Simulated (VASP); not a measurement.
# CaF2 (Fm-3m) in VASP: a series of runs

CaF2 is run at these levels: r2SCAN; tasks: single point.

Program: VASP 6.6.1. These are calculated values, not measurements. Logs are shortened: lines on timing, memory, paths and dates and some standing lists are left out, and cuts for length are marked.

## 1. The cell of the first run

The structure is cubic, space group Fm-3m (No. 225). The conventional cell has a = 5.350 Å, b = 5.350 Å, c = 5.350 Å, α = 90.00°, β = 90.00°, γ = 90.00°. Ca (site symmetry m-3m) has 8 F at 2.32 Å within 3.1 Å. F (site symmetry -43m) has 4 Ca at 2.32 Å and 6 F at 2.68 Å within 3.1 Å.

## 2. Single point, r2SCAN (12.76 Å³/atom)

POSCAR

```
CaF2
1.0
    0.0000000000      2.6752496629      2.6752496629
    2.6752496629      0.0000000000      2.6752496629
    2.6752496629      2.6752496629      0.0000000000
Ca F
1 2
Direct
    0.0000000000      0.0000000000      0.0000000000
    0.7500000000      0.7500000000      0.7500000000
    0.2500000000      0.2500000000      0.2500000000
```

INCAR.step1

```
SYSTEM = CaF2
ALGO = Normal
EDIFF = 1E-5
ENCUT = 660
GGA = PE
GGA_COMPAT = .FALSE.
ISMEAR = -1
LASPH = .TRUE.
LCHARG = .FALSE.
LREAL = .FALSE.
LWAVE = .TRUE.
NBANDS = 19
NELM = 120
PREC = Accurate
SIGMA = 0.05
```

INCAR.step2

```
SYSTEM = CaF2
ALGO = Normal
EDIFF = 1E-6
ENCUT = 660
GGA_COMPAT = .FALSE.
ISIF = 2
ISMEAR = -1
ISTART = 1
LASPH = .TRUE.
LCHARG = .FALSE.
LMIXTAU = .TRUE.
LREAL = .FALSE.
LWAVE = .FALSE.
METAGGA = R2SCAN
NBANDS = 19
NELM = 120
PREC = Accurate
SIGMA = 0.05
```

KPOINTS

```
k-points
0
G
  8 8 8
  0 0 0
```

Potentials or basis: VASP PAW PBE potentials, release 64 (Ca_sv, F).

The run is started by

```sh
cat potpaw_PBE.64/Ca_sv/POTCAR potpaw_PBE.64/F/POTCAR > POTCAR
cp INCAR.step1 INCAR
mpirun -np 1 vasp_std > vasp.out
cp INCAR.step2 INCAR
mpirun -np 1 vasp_std > vasp.out
```

OUTCAR:

```text
SYSTEM = CaF2
   EDIFF = 1E-6
   ENCUT = 660
   ISIF = 2
   ISMEAR = -1
   ISTART = 1
   LASPH = .TRUE.
   LREAL = .FALSE.
   METAGGA = R2SCAN
   NELM = 120
   PREC = Accurate

 ion  position               nearest neighbor table
   1  0.000  0.000  0.000-   2 2.32   2 2.32   2 2.32   2 2.32   3 2.32   3 2.32   3 2.32   3 2.32

   2  0.750  0.750  0.750-   1 2.32   1 2.32   1 2.32   1 2.32
   3  0.250  0.250  0.250-   1 2.32   1 2.32   1 2.32   1 2.32

  LATTYP: Found a face centered cubic cell.
 ALAT       =     5.3504993258

  Lattice vectors:

 A1 = (   0.0000000000,   2.6752496629,   2.6752496629)
 A2 = (   2.6752496629,   0.0000000000,   2.6752496629)
 A3 = (   2.6752496629,   2.6752496629,   0.0000000000)

Analysis of symmetry for initial positions (statically):
=====================================================================
 Subroutine PRICEL returns:
 Original cell was already a primitive cell.

 Routine SETGRP: Setting up the symmetry group for a
 face centered cubic supercell.

 Subroutine GETGRP returns: Found 48 space group operations
 (whereof 48 operations were pure point group operations)
 out of a pool of 48 trial point group operations.

The static configuration has the point symmetry O_h .

Analysis of symmetry for dynamics (positions and initial velocities):
=====================================================================
 Subroutine PRICEL returns:
 Original cell was already a primitive cell.

 Routine SETGRP: Setting up the symmetry group for a
 face centered cubic supercell.

 Subroutine GETGRP returns: Found 48 space group operations
 (whereof 48 operations were pure point group operations)
 out of a pool of 48 trial point group operations.

The dynamic configuration has the point symmetry O_h .

 Subroutine INISYM returns: Found 48 space group operations
 (whereof 48 operations are pure point group operations),
 and found     1 'primitive' translations

----------------------------------------------------------------------------------------

                                     Primitive cell

  volume of cell :      38.2933

  direct lattice vectors                    reciprocal lattice vectors
[... 81 lines left out ...]
   ISTART =      1    job   : 0-new  1-cont  2-samecut
   ICHARG =      0    charge: 1-file 2-atom 10-const
   ISPIN  =      1    spin polarized calculation?
   LNONCOLLINEAR =      F non collinear calculations
   LSORBIT =      F    spin-orbit coupling
   LASPH  =      T    aspherical Exc in radial PAW
   ENCUT  =  660.0 eV  48.51 Ry    6.96 a.u.   7.93  7.93  7.93*2*pi/ulx,y,z
   NELM   =    120;   NELMIN=  2; NELMDL=  0     # of ELM steps
   EDIFF  = 0.1E-05   stopping-criterion for ELM
   LREAL  =      F    real-space projection
   EDIFFG = 0.1E-04   stopping-criterion for IOM
   NSW    =      0    number of steps for IOM
   IBRION =     -1    ionic relax: 0-MD 1-quasi-New 2-CG
   NFREE  =      0    steps in history (QN), initial steepest desc. (CG)
   ISIF   =      2    stress and relaxation
   ISYM   =      2    0-nonsym 1-usesym 2-fastsym
   POTIM  = 0.5000    time-step for ionic-motion
   TEBEG  =    0.0;   TEEND  =   0.0 temperature during run
   PSTRESS=    0.0 pullay stress
   NELECT =      24.0000    total number of electrons
   NUPDOWN=      -1.0000    fix difference up-down
   EMIN   =  10.00;   EMAX   =-10.00  energy-range for DOS
   EFERMI =   0.00;   METHOD = LEGACY
   ISMEAR =    -1;   SIGMA  =   0.05  broadening in eV -4-tet -1-fermi 0-gaus
   EFERMI_NEDOS =   21; number of points for ismear=-14 and -15
   IALGO  =     38    algorithm
   IMIX   =      4    mixing-type and parameters
     AMIX     =   0.40;   BMIX     =  1.00
     AMIX_MAG =   1.60;   BMIX_MAG =  1.00
  volume/ion in A,a.u.               =      12.76        86.14
  Fermi-wavevector in a.u.,A,eV,Ry     =   1.400998  2.647503 26.705462  1.962796
  Thomas-Fermi vector in A             =   2.523903
   LORBIT       =      0    0 simple, 1 ext, 2 COOP (PROOUT), +10 PAW based schemes
   METAGGA = R2SCAN    functional components
   LHFCALC =     F    Hartree Fock is set to
   AEXX    =    0.0000 exact exchange contribution
   IVDW    =     0    specifies the selected vdW correction
   LEPSILON=     F    determine dielectric tensor
   LRPA    =     F    only Hartree local field effects (RPA)
 non-spin polarized calculation
  energy-cutoff  :      660.00
  volume of cell :       38.29
 maximum number of plane-waves:      1490
   NGX = 15   NGY = 15   NGZ = 15

 number of electron      23.9999997 magnetization

 Free energy of the ion-electron system (eV)
  ---------------------------------------------------
  ext. energy  EPLUGINS =         0.00000000
  ---------------------------------------------------
  free energy    TOTEN  =       -25.91805082 eV

  energy without entropy =      -25.91805082  energy(sigma->0) =      -25.91805082

 E-fermi :  -0.1476     XC(G=0): -10.5806

 val. band max:       -1.2076635122   @ k =   0.5000   0.5000   0.0000
 cond. band min:       7.1172222891   @ k =   0.0000   0.0000   0.0000
 fundamental gap:      8.3248858012
 Fermi energy:        -0.1475880434

 k-point     1 :       0.0000    0.0000    0.0000
  band No.  band energies     occupation
      1     -38.1544      2.00000
      2     -22.4257      2.00000
      3     -21.5823      2.00000
      4     -18.2159      2.00000
      5     -18.2159      2.00000
      6     -18.2159      2.00000
[... 505 lines left out ...]
      6     -17.8351      2.00000
[... 11 lines left out ...]
     18      12.4435      0.00000
     19      14.8751      0.00000

 [... further k-points ...]

------------------------ aborting loop because EDIFF is reached ----------------------------------------

  FORCE on cell =-STRESS in cart. coord.  units (eV):
  Direction    XX          YY          ZZ          XY          YZ          ZX
  --------------------------------------------------------------------------------------
  -------------------------------------------------------------------------------------
  Total        1.3232002      1.3232002      1.3232002      0.0000000      0.0000000      0.0000000
  in kB       55.3621798     55.3621798     55.3621798      0.0000000      0.0000000      0.0000000
  external PRESSURE =      55.3621798 kB  Pullay stress =       0.0000000 kB

 VOLUME and BASIS-vectors are now :
 -----------------------------------------------------------------------------
  energy-cutoff  :      660.00
  volume of cell :       38.29
      direct lattice vectors                 reciprocal lattice vectors
     0.000000000  2.675249663  2.675249663    -0.186898444  0.186898444  0.186898444
     2.675249663  0.000000000  2.675249663     0.186898444 -0.186898444  0.186898444
     2.675249663  2.675249663  0.000000000     0.186898444  0.186898444 -0.186898444

 POSITION                                       TOTAL-FORCE (eV/Angst)
 -----------------------------------------------------------------------------------
      0.00000      0.00000      0.00000         0.000000     -0.000000      0.000000
      4.01287      4.01287      4.01287        -0.000000     -0.000000     -0.000000
      1.33762      1.33762      1.33762         0.000000      0.000000      0.000000
 -----------------------------------------------------------------------------------
    total drift:                                0.000000     -0.000000      0.000000

  FREE ENERGIE OF THE ION-ELECTRON SYSTEM (eV)
  ---------------------------------------------------
  free  energy   TOTEN  =       -25.9180508185 eV

  energy  without entropy=      -25.9180508185  energy(sigma->0) =      -25.91805082
```

OSZICAR.step1:

```text
N       E                     dE             d eps       ncg     rms          rms(c)
DAV:   1     0.240206238580E+03    0.24021E+03   -0.15512E+04  1102   0.155E+03
DAV:   2    -0.587272917443E+01   -0.24608E+03   -0.23820E+03  1297   0.384E+02
DAV:   3    -0.181181626824E+02   -0.12245E+02   -0.12194E+02  1268   0.906E+01
DAV:   4    -0.185404915406E+02   -0.42233E+00   -0.42124E+00  1666   0.129E+01
DAV:   5    -0.185436545983E+02   -0.31631E-02   -0.31630E-02  1251   0.132E+00    0.797E+00
DAV:   6    -0.172311800495E+02    0.13125E+01   -0.52494E+00  1183   0.162E+01    0.293E+00
DAV:   7    -0.172279601877E+02    0.32199E-02   -0.12099E-01  1286   0.350E+00    0.170E+00
DAV:   8    -0.172461720628E+02   -0.18212E-01   -0.40881E-02  1197   0.221E+00    0.233E-01
DAV:   9    -0.172479417883E+02   -0.17697E-02   -0.69321E-03  1314   0.666E-01    0.125E-01
DAV:  10    -0.172487535340E+02   -0.81175E-03   -0.15090E-03  1145   0.307E-01    0.216E-02
DAV:  11    -0.172487822005E+02   -0.28666E-04   -0.12448E-04  1279   0.874E-02    0.122E-02
DAV:  12    -0.172487837588E+02   -0.15583E-05   -0.11812E-05  1022   0.385E-02
   1 F= -.17248784E+02 E0= -.17248784E+02  d E =-.895125E-10
```

Run time: 2 min. Hardware: 1 thread of Intel Xeon 8259CL, shared host; peak memory 0.2 GiB.

What came out:

- Free energy: -25.9181 eV
- Pressure: 5.5 GPa
- Band gap on the k mesh: 8.32 eV (least direct gap 8.59 eV)

Caveat: the cell stands under pressure; the PAW data sets were made with another functional, which shifts forces and pressure a little. A k mesh can miss the band edges.

## 3. Single point, r2SCAN (13.85 Å³/atom)

This run uses another cell than the first one, of 13.85 Å³/atom.

POSCAR

```
CaF2
1.0
    0.0000000000      2.7490866198      2.7490866198
    2.7490866198      0.0000000000      2.7490866198
    2.7490866198      2.7490866198      0.0000000000
Ca F
1 2
Direct
    0.0000000000      0.0000000000      0.0000000000
    0.7500000000      0.7500000000      0.7500000000
    0.2500000000      0.2500000000      0.2500000000
```

INCAR.step1

```
ALGO = Normal
EDIFF = 1E-5
ENCUT = 660
GGA = PE
GGA_COMPAT = F
ISMEAR = -1
LASPH = T
LCHARG = F
LREAL = F
LWAVE = T
NBANDS = 19
NELM = 120
PREC = Accurate
SIGMA = 0.05
```

INCAR.step2

```
ALGO = Normal
EDIFF = 1E-6
ENCUT = 660
GGA_COMPAT = F
ISIF = 2
ISMEAR = -1
ISTART = 1
LASPH = T
LCHARG = F
LMIXTAU = T
LREAL = F
LWAVE = F
METAGGA = R2SCAN
NBANDS = 19
NELM = 120
PREC = Accurate
SIGMA = 0.05
```

KPOINTS

```
k-points
0
Gamma
  8 8 8
```

Potentials or basis: VASP PAW PBE potentials, release 64 (Ca_sv, F).

The run is started by

```sh
cat potpaw_PBE.64/Ca_sv/POTCAR potpaw_PBE.64/F/POTCAR > POTCAR
cp INCAR.step1 INCAR
mpirun -np 1 vasp_std > vasp.out
cp INCAR.step2 INCAR
mpirun -np 1 vasp_std > vasp.out
```

Run time: 3.5 min. Hardware: 1 thread of Intel Xeon 8259CL, shared host; peak memory 0.23 GiB.

It converged, with:

- Free energy: -25.9544 eV
- Pressure: -2.4 GPa
- Band gap on the k mesh: 7.84 eV (least direct gap 8.09 eV)

Levels at points of the mesh, in eV from the valence-band top:
```
           k point  band 9  band 10  band 11  band 12  band 13  band 14  band 15  band 16
(0.00, 0.00, 0.00)   -2.04    -0.25    -0.25    -0.25     7.84     9.93     9.93    12.00
(0.50, 0.00, 0.00)   -1.24    -1.22    -0.82    -0.82    10.11    10.11    10.54    11.13
(0.50, 0.50, 0.00)   -1.62    -0.34    -0.34     0.00     8.70    10.32    10.82    11.66
```

Caveat: the PAW data sets were made with another functional, which shifts forces and pressure a little. A k mesh can miss the band edges.

[end of part 1 of 2]
